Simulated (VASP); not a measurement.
# Mg3Te (C2) in VASP: single point with PBE

Aim: the single point of Mg3Te with PBE.

All numbers are computed with VASP 6.6.1; they aren't measurements. Logs are shortened: lines on timing, memory, paths and dates and some standing lists are left out, and cuts for length are marked.

## (1) The cell of the first run

Symmetry: C2, No. 5, monoclinic system. The conventional cell has a = 11.910 Å, b = 4.447 Å, c = 4.532 Å, α = 90.00°, β = 111.49°, γ = 90.00°. Mg (site symmetry 2) has 4 Te at 3.04 to 3.32 Å and 8 Mg at 3.40 to 3.82 Å within 4.0 Å. Within 4.2 Å of Mg (site symmetry 1) lie 8 Mg at 3.16 to 3.82 Å and 4 Te at 3.40 to 3.74 Å. Within 4.0 Å of Te (site symmetry 2) lie 12 Mg at 3.04 to 3.74 Å.

## (2) Single point, PBE (strained and its atoms moved)

The input, INCAR:

```
PREC     = Accurate       # precision mode
ENCUT    = 520            # plane-wave cutoff, eV
EDIFF    = 1E-6           # SCF threshold, eV
ISMEAR   = 0              # smearing method
SIGMA    = 0.1            # smearing width, eV
LREAL    = False          # projectors in reciprocal space
LASPH    = True           # aspherical terms in the spheres
NELM     = 60             # most SCF steps
ALGO     = Fast           # electronic algorithm
ISIF     = 2              # what is computed and relaxed
LWAVE    = False          # write WAVECAR
LCHARG   = False          # write CHGCAR
GGA      = PE             # functional
NBANDS   = 14             # bands
```

The input, KPOINTS:

```
Automatic mesh
0
Gamma
  12 12 12
```

The input, POSCAR:

```
Mg3Te
1.0
   -2.2233940608      2.3084799973      5.5586788034
    2.2233940608     -2.2233262907      5.5241923202
    2.2233940608      2.2233262907     -5.5241923202
Mg Te
3 1
Direct
    0.5000000000      0.4672431650     -0.0327568350
    0.7612279761      0.2766250159      0.5043678759
    0.2387720239      0.7431398999      0.5153970399
    0.0000000000      0.0129919192      0.0129919192
```

Potentials or basis: VASP PAW PBE potentials, release 64 (Mg, Te).

Run with:

```sh
$ cat potpaw_PBE.64/Mg/POTCAR potpaw_PBE.64/Te/POTCAR > POTCAR
$ mpirun -np 1 vasp_std > vasp.out
```

OUTCAR:

```text
PREC = Accurate
   ENCUT = 520
   EDIFF = 1E-6
   ISMEAR = 0
   LREAL = False
   LASPH = True
   NELM = 60
   ISIF = 2
   GGA = PE

 ion  position               nearest neighbor table
   1  0.500  0.467  0.967-   4 3.04   4 3.04   4 3.32   4 3.32   2 3.40   3 3.40   2 3.49   3 3.49
                             3 3.59   2 3.59
   2  0.761  0.277  0.504-   3 3.16   3 3.16   3 3.23   3 3.23   1 3.40   4 3.40   4 3.42   1 3.49
                             1 3.59
   3  0.239  0.743  0.515-   2 3.16   2 3.16   2 3.23   2 3.23   1 3.40   4 3.40   4 3.42   1 3.49
                             1 3.59
   4  0.000  0.013  0.013-   1 3.04   1 3.04   1 3.32   1 3.32   2 3.40   3 3.40   3 3.42   2 3.42

  LATTYP: Found a base centered monoclinic cell.
 ALAT       =    11.9096398914
 B/A-ratio  =     0.3733772106
 C/A-ratio  =     0.3805268292
 COS(beta)  =    -0.3662956624

  Lattice vectors:

 A1 = (  -2.2233940608,  -2.2233262907,   5.5241923202)
 A2 = (   2.2233940608,  -2.2233262907,   5.5241923202)
 A3 = (  -0.0000000000,   4.5318062880,   0.0344864832)

Analysis of symmetry for initial positions (statically):
=====================================================================
 Subroutine PRICEL returns:
 Original cell was already a primitive cell.

 Routine SETGRP: Setting up the symmetry group for a
 base centered monoclinic supercell.

 Subroutine GETGRP returns: Found  2 space group operations
 (whereof  2 operations were pure point group operations)
 out of a pool of  4 trial point group operations.

The static configuration has the point symmetry C_2 .

Analysis of symmetry for dynamics (positions and initial velocities):
=====================================================================
 Subroutine PRICEL returns:
 Original cell was already a primitive cell.

 Routine SETGRP: Setting up the symmetry group for a
 base centered monoclinic supercell.

 Subroutine GETGRP returns: Found  2 space group operations
 (whereof  2 operations were pure point group operations)
 out of a pool of  4 trial point group operations.

The dynamic configuration has the point symmetry C_2 .

 Subroutine INISYM returns: Found  2 space group operations
 (whereof  2 operations are pure point group operations),
 and found     1 'primitive' translations

----------------------------------------------------------------------------------------

                                     Primitive cell

  volume of cell :     111.6644

  direct lattice vectors                    reciprocal lattice vectors
    -2.223394061  2.308479997  5.558678803     0.000000000  0.219988794  0.088539073
     2.223394061 -2.223326291  5.524192320     0.224881414 -0.000686674  0.090234603
     2.223394061  2.223326291 -5.524192320     0.224881414  0.220675468 -0.001695529

  length of vectors
     6.416499909  6.356363877  6.356363877     0.237137591  0.242310556  0.315074891

  position of ions in fractional coordinates (direct lattice)
     0.500000000  0.467243165  0.967243165
     0.761227976  0.276625016  0.504367876
     0.238772024  0.743139900  0.515397040
     0.000000000  0.012991919  0.012991919

  ion indices of the primitive-cell ions
   primitive index   ion index
                 1           1
                 2           2
                 3           3
                 4           4

----------------------------------------------------------------------------------------

 KPOINTS: Automatic mesh

Automatic generation of k-mesh.
 Grid dimensions read from file:
 generate k-points for:   12   12   12

 Generating k-lattice:

  Cartesian coordinates                     Fractional coordinates (reciprocal lattice)
     0.000000000  0.018332399  0.007378256     0.083333333 -0.000000000  0.000000000
     0.018740118 -0.000057223  0.007519550     0.000000000  0.083333333 -0.000000000
     0.018740118  0.018389622 -0.000141294     0.000000000 -0.000000000  0.083333333

  Length of vectors
     0.019761466  0.020192546  0.026256241

  Shift w.r.t. Gamma in fractional coordinates (k-lattice)
     0.000000000  0.000000000  0.000000000

 Subroutine IBZKPT returns following result:
 ===========================================

 Found    476 irreducible k-points:

 Following reciprocal coordinates:
            Coordinates               Weight
  0.000000  0.000000  0.000000      1.000000
  0.083333 -0.000000  0.000000      2.000000
  0.166667 -0.000000  0.000000      2.000000
  0.250000  0.000000  0.000000      2.000000
  0.333333 -0.000000  0.000000      2.000000
  0.416667 -0.000000  0.000000      2.000000
[... 16 lines left out ...]
  0.250000  0.166667  0.000000      4.000000
  0.333333  0.166667  0.000000      4.000000
 [... further k-points ...]
   k-points           NKPTS =    476   k-points in BZ     NKDIM =    476   number of bands    NBANDS=     14
   number of dos      NEDOS =    301   number of ions     NIONS =      4
   total plane-waves  NPLWV = 110592
   dimension x,y,z NGX =    48 NGY =   48 NGZ =   48
   dimension x,y,z NGXF=    96 NGYF=   96 NGZF=   96
   ions per type =               3   1
   NGX,Y,Z   is equivalent  to a cutoff of  12.44, 12.55, 12.55 a.u.
   NGXF,Y,Z  is equivalent  to a cutoff of  24.87, 25.11, 25.11 a.u.
 SYSTEM =  unknown system
   PREC   = accura    normal or accurate (medium, high low for compatibility)
   ISTART =      0    job   : 0-new  1-cont  2-samecut
   ICHARG =      2    charge: 1-file 2-atom 10-const
   ISPIN  =      1    spin polarized calculation?
   LNONCOLLINEAR =      F non collinear calculations
   LSORBIT =      F    spin-orbit coupling
   LASPH  =      T    aspherical Exc in radial PAW
   ENCUT  =  520.0 eV  38.22 Ry    6.18 a.u.  11.93 11.82 11.82*2*pi/ulx,y,z
   NELM   =     60;   NELMIN=  2; NELMDL= -5     # of ELM steps
   EDIFF  = 0.1E-05   stopping-criterion for ELM
   LREAL  =      F    real-space projection
   EDIFFG = 0.1E-04   stopping-criterion for IOM
   NSW    =      0    number of steps for IOM
   IBRION =     -1    ionic relax: 0-MD 1-quasi-New 2-CG
   NFREE  =      0    steps in history (QN), initial steepest desc. (CG)
   ISIF   =      2    stress and relaxation
   ISYM   =      2    0-nonsym 1-usesym 2-fastsym
   POTIM  = 0.5000    time-step for ionic-motion
   TEBEG  =    0.0;   TEEND  =   0.0 temperature during run
   PSTRESS=    0.0 pullay stress
   NELECT =      12.0000    total number of electrons
   NUPDOWN=      -1.0000    fix difference up-down
   EMIN   =  10.00;   EMAX   =-10.00  energy-range for DOS
   EFERMI =   0.00;   METHOD = LEGACY
   ISMEAR =     0;   SIGMA  =   0.10  broadening in eV -4-tet -1-fermi 0-gaus
   EFERMI_NEDOS =   21; number of points for ismear=-14 and -15
   IALGO  =     68    algorithm
   IMIX   =      4    mixing-type and parameters
     AMIX     =   0.40;   BMIX     =  1.00
     AMIX_MAG =   1.60;   BMIX_MAG =  1.00
  volume/ion in A,a.u.               =      27.92       188.39
  Fermi-wavevector in a.u.,A,eV,Ry     =   0.778330  1.470830  8.242374  0.605797
  Thomas-Fermi vector in A             =   1.881203
   LORBIT       =      0    0 simple, 1 ext, 2 COOP (PROOUT), +10 PAW based schemes
   GGA     = PE    functional components
   LHFCALC =     F    Hartree Fock is set to
   AEXX    =    0.0000 exact exchange contribution
   IVDW    =     0    specifies the selected vdW correction
   LEPSILON=     F    determine dielectric tensor
   LRPA    =     F    only Hartree local field effects (RPA)
 non-spin polarized calculation
 RMM-DIIS sequential band-by-band and
 Gauss-broadening in eV      SIGMA  =   0.10
  energy-cutoff  :      520.00
  volume of cell :      111.66
 maximum number of plane-waves:      3030
   NGX = 23   NGY = 23   NGZ = 23

 number of electron      12.0000000 magnetization

 Free energy of the ion-electron system (eV)
  ---------------------------------------------------
  ext. energy  EPLUGINS =         0.00000000
  ---------------------------------------------------
  free energy    TOTEN  =        -8.08603550 eV

  energy without entropy =       -8.07310169  energy(sigma->0) =       -8.07956860

 E-fermi :   3.4550     XC(G=0):  -8.4309

 val. band max:        3.4533624749   @ k =   0.4167  -0.2500   0.2500
 cond. band min:       3.4555519483   @ k =   0.0833   0.5000   0.0000
 fundamental gap:      0.0021894734
 Fermi energy:         3.4549679816

 k-point     1 :       0.0000    0.0000    0.0000
  band No.  band energies     occupation
      1      -8.1724      2.00000
      2      -0.6457      2.00000
      3      -0.1696      2.00000
      4       1.0635      2.00000
      5       1.1389      2.00000
      6       3.5356      0.25392
      7       4.7383      0.00000
      8       4.9457      0.00000
      9       5.1973      0.00000
     10       5.4737      0.00000
     11       6.5295      0.00000
     12       9.1150      0.00000
     13       9.5914      0.00000
     14       9.9559      0.00000

 k-point     2 :       0.0833   -0.0000    0.0000
  band No.  band energies     occupation
      1      -8.1526      2.00000
      2      -0.7817      2.00000
      3      -0.0478      2.00000
      4       0.9306      2.00000
      5       1.1601      2.00000
      6       3.6674      0.00267
      7       4.0889      0.00000
      8       5.2370      0.00000
      9       5.4126      0.00000
     10       5.6614      0.00000
     11       6.9510      0.00000
     12       8.7588      0.00000
     13       8.8422      0.00000
     14      10.1190      0.00000
[... 343 lines left out ...]
      1      -7.9305      2.00000
      2      -1.3429      2.00000
      3      -0.2785      2.00000
      4       0.2718      2.00000
      5       1.8012      2.00000
      6       3.2659      1.99250
      7       4.0595      0.00000
      8       5.2618      0.00000
      9       5.7322      0.00000
     10       6.9013      0.00000
     11       7.1936      0.00000
     12       8.4415      0.00000
     13       8.7572      0.00000
     14       9.7249      0.00000

 k-point    24 :       0.3333    0.1667    0.0000
  band No.  band energies     occupation
      1      -7.8528      2.00000
      2      -1.4723      2.00000
      3      -0.4661      2.00000
      4       0.3429      2.00000
      5       1.7176      2.00000
      6       3.3093      1.96066
      7       4.1914      0.00000
      8       5.1658      0.00000
      9       5.7102      0.00000
     10       6.4780      0.00000
     11       7.3910      0.00000
     12       7.9127      0.00000
     13       9.0547      0.00000
     14       9.6713      0.00000

 [... further k-points ...]

------------------------ aborting loop because EDIFF is reached ----------------------------------------

  FORCE on cell =-STRESS in cart. coord.  units (eV):
  Direction    XX          YY          ZZ          XY          YZ          ZX
  --------------------------------------------------------------------------------------
  -------------------------------------------------------------------------------------
  Total       -3.1874836     -2.4988687     -1.8755969      0.0000000      0.0715270     -0.0000000
  in kB      -45.7344938    -35.8541434    -26.9113464      0.0000000      1.0262798     -0.0000000
  external PRESSURE =     -36.1666612 kB  Pullay stress =       0.0000000 kB

 VOLUME and BASIS-vectors are now :
 -----------------------------------------------------------------------------
  energy-cutoff  :      520.00
  volume of cell :      111.66
      direct lattice vectors                 reciprocal lattice vectors
    -2.223394061  2.308479997  5.558678803     0.000000000  0.219988794  0.088539073
     2.223394061 -2.223326291  5.524192320     0.224881414 -0.000686674  0.090234603
     2.223394061  2.223326291 -5.524192320     0.224881414  0.220675468 -0.001695529

 POSITION                                       TOTAL-FORCE (eV/Angst)
 -----------------------------------------------------------------------------------
      2.07773      2.26590      0.01724         0.158666      0.000000      0.000000
      0.04395      2.26363      2.97333        -0.010333      0.060481     -0.006824
      2.26734      0.04485      2.58535        -0.010333     -0.060481      0.006824
      0.05777      0.00000      0.00000        -0.138000      0.000000     -0.000000
 -----------------------------------------------------------------------------------
    total drift:                                0.000060      0.000000     -0.000000

  FREE ENERGIE OF THE ION-ELECTRON SYSTEM (eV)
  ---------------------------------------------------
  free  energy   TOTEN  =        -8.0860354971 eV

  energy  without entropy=       -8.0731016936  energy(sigma->0) =       -8.07956860
```

Wall time 6.1 min (1 thread of Intel Xeon 6975P-C (Granite Rapids), shared host); peak memory 0.92 GiB.

What came out:

* Free energy: -8.0860 eV
* Pressure: -3.6 GPa
* Largest force: 0.159 eV/Å
* Band gap on the k mesh: zero (bands 6 and 7 overlap by 1.40 eV)

Forces in eV/Å, atoms in the order of the input:
```
Mg   0.159  0.000  0.000
Mg  -0.010  0.060 -0.007
Mg  -0.010 -0.060  0.007
Te  -0.138  0.000  0.000
```

Stress tensor (GPa, compression positive):
```
-4.57  0.00  0.00
 0.00 -3.59  0.10
 0.00  0.10 -2.69
```

Caveat: the cell differs from its parent crystal (strained and its atoms moved); the cell stands under tension; spin-orbit coupling is left out, which moves the levels of the heavy elements.
